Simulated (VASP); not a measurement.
Write the native input for VASP 6.6.1 that does the following.

* Task: single point
* Functional: r2SCAN
* Potentials or basis: VASP PAW PBE potentials, release 64 (Ni, O)
* Cutoff: 520 eV
* k mesh: 10 × 10 × 10
* Occupations: gaussian, width 0.05 eV
* Spin: collinear spin, ferromagnetic start
* Starting moments: [1.96, 0.17] μB
* Hubbard terms: Ni d U = 6.2 eV
* Dipole correction: no
* Further INCAR settings: ALGO = Normal; EDIFF = 1e-06; NBANDS = 19

NiO:

```xyz
2
Lattice="0.0000 2.1120 2.1120 2.1120 0.0000 2.1120 2.1120 2.1120 0.0000" Properties=species:S:1:pos:R:3 pbc="T T T"
Ni    0.0000   -0.1061   -0.1061
O     2.1120    2.1120    2.1120
```

This cell differs from its parent crystal: all Ni atoms moved +0.150 Å, as atom 1 towards its neighbour atom 1 (Ni) at 2.987 Å.

These files were run (other wordings do the same):

POSCAR

```
NiO
1.0
    0.0000000000      2.1120146539      2.1120146539
    2.1120146539      0.0000000000      2.1120146539
    2.1120146539      2.1120146539      0.0000000000
Ni O
1 1
Direct
   -0.0502203036      0.0000000000      0.0000000000
    0.5000000000      0.5000000000      0.5000000000
```

INCAR.step1

```
SYSTEM = NiO
  PREC = Accurate
  ENCUT = 520
  ISMEAR = 0
  SIGMA = 0.05
  LREAL = .False.
  LASPH = .True.
  NELM = 150
  ISPIN = 2
  MAGMOM = 1.96 0.17
  LMAXMIX = 4
  LDAU = .True.
  LDAUTYPE = 2
  LDAUL = 2 -1
  LDAUU = 6.2 0
  LDAUJ = 0 0
  NBANDS = 19
  GGA = PE
  ALGO = Normal
  EDIFF = 1E-4
  LWAVE = .True.
  LCHARG = .False.
```

INCAR.step2

```
SYSTEM = NiO
  PREC = Accurate
  ENCUT = 520
  EDIFF = 1E-6
  ISMEAR = 0
  SIGMA = 0.05
  LREAL = .False.
  LASPH = .True.
  NELM = 150
  ALGO = Normal
  ISIF = 2
  LWAVE = .False.
  LCHARG = .False.
  ISPIN = 2
  MAGMOM = 1.96 0.17
  LORBIT = 11
  LMAXMIX = 4
  LDAU = .True.
  LDAUTYPE = 2
  LDAUL = 2 -1
  LDAUU = 6.2 0
  LDAUJ = 0 0
  LDAUPRINT = 1
  METAGGA = R2SCAN
  LMIXTAU = .True.
  NBANDS = 19
  ISTART = 1
```

KPOINTS

```
Automatic mesh
0
Gamma
  10 10 10
  0 0 0
```

Potentials or basis: VASP PAW PBE potentials, release 64 (Ni, O).

The run is started by

```sh
$ cat potpaw_PBE.64/Ni/POTCAR potpaw_PBE.64/O/POTCAR > POTCAR
$ cp INCAR.step1 INCAR
$ mpirun -np 1 vasp_std > vasp.out
$ cp INCAR.step2 INCAR
$ mpirun -np 1 vasp_std > vasp.out
```

It gave:

The pressure is -6.4 GPa, the largest force is 0.798 eV/Å and the band gap on the k mesh is 3.16 eV (least direct gap 3.90 eV). The net moment is 2.00 μB per cell and the site moments are Ni +1.88; O +0.13 μB. The valence electrons inside the program's atomic spheres are Ni 8.93; O 5.06.

Caveat: the cell differs from its parent crystal (all Ni atoms moved +0.150 Å, as atom 1 towards its neighbour atom 1 (Ni) at 2.987 Å); the cell stands under tension; the PAW data sets were made with another functional, which shifts forces and pressure a little; a cell with one magnetic atom can't hold antiferromagnetic order, which such compounds often take.

It took 10 min on 1 thread of Intel Xeon 8259CL (shared host), peak memory 0.23 GiB.
